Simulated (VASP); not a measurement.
Wanted: the native input for a VASP 6.6.1 run.

* Task: relaxation of cell and atoms
* Functional: PBEsol
* Potentials or basis: VASP PAW PBE potentials, release 64 (Ba_sv, H)
* Cutoff: 600 eV
* k mesh: 9 × 9 × 6
* Occupations: gaussian, width 0.02 eV
* Spin: no spin polarisation
* Dipole correction: no
* Further INCAR settings: ALGO = Normal; EDIFF = 1e-06; IBRION = 2; EDIFFG = -0.005; NSW = 100; ISIF = 3

The structure of BaH2 lies in POSCAR:

```
BaH2
1.0
    4.4620250523      0.0000000000      0.0000000000
   -2.2310125262      3.8642270477      0.0000000000
    0.0000000000      0.0000000000      6.0552925900
Ba H
2 4
Direct
    0.6666666700      0.3333333300      0.7500000000
    0.3333333300      0.6666666700      0.2500000000
    0.3333333300      0.6666666700      0.7500000000
    0.6666666700      0.3333333300      0.2500000000
    0.0000000000      0.0000000000      0.5000000000
    0.0000000000      0.0000000000      0.0000000000
```

These files were run (other wordings do the same):

INCAR

```
SYSTEM = BaH2
  PREC = Accurate
  ENCUT = 600
  EDIFF = 1E-6
  ISMEAR = 0
  SIGMA = 0.02
  LREAL = .FALSE.
  LASPH = .TRUE.
  NELM = 60
  ALGO = Normal
  ISIF = 3
  LWAVE = .FALSE.
  LCHARG = .FALSE.
  GGA = PS
  IBRION = 2
  NSW = 100
  EDIFFG = -0.005
```

KPOINTS

```
regular mesh
0
G
  9 9 6
  0 0 0
```

Potentials or basis: VASP PAW PBE potentials, release 64 (Ba_sv, H).

Run with:

```sh
$ cat potpaw_PBE.64/Ba_sv/POTCAR potpaw_PBE.64/H/POTCAR > POTCAR
$ mpirun -np 1 vasp_std > vasp.out
```

Results of the run:

```json
{
  "Relaxed volume": "16.43 Å³/atom",
  "Relaxed cell": "a = 4.409 Å, b = 4.409 Å, c = 5.856 Å, α = 90.00°, β = 90.00°, γ = 120.00°",
  "Space group after relaxing (to 0.1 Å)": "P6_3/mmc (No. 194)",
  "Energy gained by relaxing": "5.4 meV/atom",
  "Ionic steps": "6",
  "Pressure after relaxing": "0.0 GPa",
  "Band gap on the k mesh": "1.51 eV (least direct gap 2.46 eV)"
}
```

Caveat: the PAW data sets were made with another functional, which shifts forces and pressure a little; spin-orbit coupling is left out, which moves the levels of the heavy elements.

Wall time 4.3 min on 1 thread of AMD EPYC 7R13 Processor (Zen 3) (shared host), peak memory 0.28 GiB.
